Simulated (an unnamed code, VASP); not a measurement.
# One calculation of HgH2, two programs

File INCAR:

```
  ALGO = Normal
  EDIFF = 1E-6
  ENCUT = 1000
  GGA = PE
  GGA_COMPAT = False
  ISIF = 2
  ISMEAR = 0
  LASPH = True
  LCHARG = False
  LNONCOLLINEAR = True
  LORBIT = 11
  LORBMOM = True
  LREAL = False
  LSORBIT = True
  LWAVE = False
  MAGMOM = 0 0 0 0 0 0 0 0 0
  NBANDS = 35
  NELM = 200
  NELMDL = -8
  PREC = Accurate
  SIGMA = 0.01
```

File KPOINTS:

```
k-points
0
Gamma
  1 1 1
```

POSCAR

```
HgH2
1.0
    9.0000000000      0.0000000000      0.0000000000
    0.0000000000      9.0000000000      0.0000000000
    0.0000000000      0.0000000000     12.3100000000
Hg H
1 2
Direct
    0.5000000000      0.5000000000      0.5000991100
    0.5000000000      0.5000000000      0.6346417500
    0.5000000000      0.5000000000      0.3655564600
```

Input for the unnamed code:

```yaml
crystal:
  lattice:
    - [9.0, 0.0, 0.0]
    - [0.0, 9.0, 0.0]
    - [0.0, 0.0, 12.31]
  atoms:
    - { symbol: Hg, position: [0.5, 0.5, 0.50009911] }
    - { symbol: H, position: [0.5, 0.5, 0.63464175] }
    - { symbol: H, position: [0.5, 0.5, 0.36555646] }
basis:
  ecutwfc: 420
  ecutrho_ratio: 4
kpoints:
  mp_grid: { grid: [1, 1, 1] }
hamiltonian:
  xc: pbe
scf:
  occupations: { method: gaussian, width: 0.01 }
output:
  forces: true
  eigenvalues: true
  populations: true
  write_density: true
  write_potential: true
  elf: true
  volumetric_format: npy
magnetization:
  noncollinear: true
  spin_orbit: true
```

Alike in both runs: task single point; functional PBE; k mesh 1 × 1 × 1; occupations gaussian, width 0.01 eV; non-collinear spin, spin-orbit coupling.

|  | VASP | unnamed code |
| --- | --- | --- |
| version | VASP 6.6.1 | unnamed code |
| potentials or method | VASP PAW PBE potentials, release 64 (Hg_sv_GW, H_h) | plane waves, PAW |
| plane-wave cutoff (eV) | 1000 | 420 |
| valence electrons in the cell | 22 | 22 |

|  | VASP | unnamed code | unnamed code less VASP |
| --- | --- | --- | --- |
| rms of the force components (eV/Å) | 0.033 | 0.066 | +0.0338 |

Atom by atom the forces differ by 0.034 eV/Å (rms over components). With one functional, cell and mesh, what is left measures potentials, basis and numerics. The unnamed code's warnings: xc potential rough in thin density.

Cost of the runs:

|  | unnamed code | VASP |
| --- | --- | --- |
| wall time | 6 s | not given |
| run on | 2 threads | 1 core |
| processor | Arm Neoverse V1 | Intel Xeon Platinum 8488C (Sapphire Rapids) |
| launch command | `dft run input.yaml --threads 2 --pin off --max-ram 5120MiB --backend cpu --events-out ev --progress --plain --runs-dir out` | `mpirun -np 1 vasp_ncl > vasp.out` |

Each run was timed once on a host shared with other jobs, which can slow it. A run may also have computed things that aren't shown. The unnamed code was a development build. These times show the scale of the cost.
